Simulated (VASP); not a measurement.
Input of a VASP 6.6.1 run:

INCAR

```
PREC = Accurate
ENCUT = 520
EDIFF = 1E-6
ISMEAR = 1
SIGMA = 0.1
LREAL = F
LASPH = T
NELM = 100
ALGO = Normal
ISIF = 2
LWAVE = F
LCHARG = T
LELF = T
LVHAR = T
NBANDS = 49
```

Contents of KPOINTS:

```
Automatic mesh
0
Gamma
  5 5 5
```

POSCAR

```
BaRh2
1.0
    0.0000000000      3.9574050000      3.9574050000
    3.9574050000      0.0000000000      3.9574050000
    3.9574050000      3.9574050000      0.0000000000
Ba Rh
2 4
Direct
    0.5000000000      0.5000000000      0.5000000000
    0.7500000000      0.7500000000      0.7500000000
    0.1250000000      0.1250000000      0.6250000000
    0.1250000000      0.6250000000      0.1250000000
    0.1250000000      0.1250000000      0.1250000000
    0.6224730916      0.1275269084      0.1224730916
```

Potentials or basis: VASP PAW LDA potentials, release 64 (Ba_sv, Rh_pv).

Launch:

```bash
$ cat potpaw_LDA.64/Ba_sv/POTCAR potpaw_LDA.64/Rh_pv/POTCAR > POTCAR
$ mpirun -np 1 vasp_std > vasp.out
```

Question: What does it give for the largest force?

Answer: 0.051 eV/Å.

Question: Predict the pressure.

Answer: -7.0 GPa.

Question: Predict the band gap on the k mesh.

Answer: Zero (bands 40 and 41 overlap by 0.72 eV).

Forces in eV/Å, atoms in the order of the input:
```
Ba  -0.010 -0.018  0.010
Ba  -0.010 -0.017  0.010
Rh   0.019  0.007 -0.019
Rh   0.013 -0.011  0.019
Rh  -0.019 -0.011 -0.013
Rh   0.006  0.050 -0.006
```

Caveat: the cell stands under tension; spin-orbit coupling is left out, which moves the levels of the heavy elements.

Cost: the LDA single point behind this (6 atoms in its input) took 4.3 min on one MPI rank of Intel Xeon Platinum 8488C (Sapphire Rapids). The host was shared, so the time is rough.
